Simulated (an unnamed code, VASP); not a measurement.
## Two plane-wave programs on TiBH

File INCAR:

```
ALGO     = Fast           # electronic algorithm
EDIFF    = 1E-7           # SCF threshold, eV
EDIFFG   = -0.01          # ionic threshold
ENCUT    = 600            # plane-wave cutoff, eV
GGA      = PE             # functional
IBRION   = 2              # ionic algorithm
ISIF     = 3              # what is computed and relaxed
ISMEAR   = 0              # smearing method
LASPH    = True           # aspherical terms in the spheres
LCHARG   = False          # write CHGCAR
LREAL    = False          # projectors in reciprocal space
LWAVE    = False          # write WAVECAR
NELM     = 100            # most SCF steps
NSW      = 100            # ionic steps
PREC     = Accurate       # precision mode
SIGMA    = 0.1            # smearing width, eV
```

KPOINTS

```
k-points
0
Gamma
  15 15 8
```

The input POSCAR:

```
TiBH
1.0
    3.0532390416      0.0000000000      0.0000000000
   -1.5266195208      2.6441825739      0.0000000000
    0.0000000000      0.0000000000      5.8150311112
Ti B H
2 2 2
Direct
    0.0000000000      0.0000000000      0.7356401516
    0.0000000000      0.0000000000      0.2643598484
    0.3333333333      0.6666666667      0.0000000000
    0.6666666667      0.3333333333      0.0000000000
    0.3333333333      0.6666666667      0.5000000000
    0.6666666667      0.3333333333      0.5000000000
```

Input for the unnamed code:

```yaml
crystal:
  lattice:
    - [3.0532390416, 0.0, 0.0]
    - [-1.5266195208, 2.6441825739, 0.0]
    - [0.0, 0.0, 5.8150311112]
  atoms:
    - { symbol: Ti, position: [0.0, 0.0, 0.7356401516] }
    - { symbol: Ti, position: [0.0, 0.0, 0.2643598484] }
    - { symbol: B, position: [0.3333333333, 0.6666666667, 0.0] }
    - { symbol: B, position: [0.6666666667, 0.3333333333, 0.0] }
    - { symbol: H, position: [0.3333333333, 0.6666666667, 0.5] }
    - { symbol: H, position: [0.6666666667, 0.3333333333, 0.5] }
basis:
  ecutwfc: 420
kpoints:
  mp_grid: { grid: [15, 15, 8] }
hamiltonian:
  xc: pbe
scf:
  occupations: { method: gaussian, width: 0.1 }
output:
  forces: true
  stress: true
  eigenvalues: true
  write_density: true
  write_potential: true
  elf: true
  volumetric_format: npy
relax:
  adjacent_minimum: "off"
  f_tol: 0.01
  max_steps: 80
  cell: { stress_tol: 0.05 }
```

Alike in both runs: task relaxation of cell and atoms; functional PBE; k mesh 15 × 15 × 8; occupations gaussian, width 0.1 eV; no spin polarisation.

```csv
,VASP,unnamed code
version,VASP 6.6.1,unnamed code
potentials or method,"VASP PAW PBE potentials, release 64 (Ti_sv, B, H)","scalar-relativistic, plane waves, PAW"
plane-wave cutoff (eV),600,420
valence electrons in the cell,32,32
```

```tsv
	VASP	unnamed code	unnamed code less VASP
gap on the k mesh at the Fermi level, each at its own relaxed structure (eV)	none	none	-
relaxed volume (Å³/atom)	7.83	7.83	-0.001
relaxed length of the cell vector where the two differ most in proportion (Å)	5.820	5.818	-0.0017
```

A gap of «none» marks a metal or a gap that the smearing closes.

How long it took:

|  | unnamed code | VASP |
| --- | --- | --- |
| wall time | 34 s | not given |
| run on | 1 thread | 1 core |
| processor | Arm Neoverse V1 | virtual AMD Turin |
| launch command | `dft run input.yaml --threads 1 --pin off --max-ram 2048MiB --backend cpu --events-out ev --progress --plain --runs-dir out` | `mpirun -np 1 vasp_std > vasp.out` |

Each time is that of a single run on a host shared with other jobs, which can slow it. The unnamed code's time covers its whole relaxation, of 4 steps. The unnamed code was a development build.
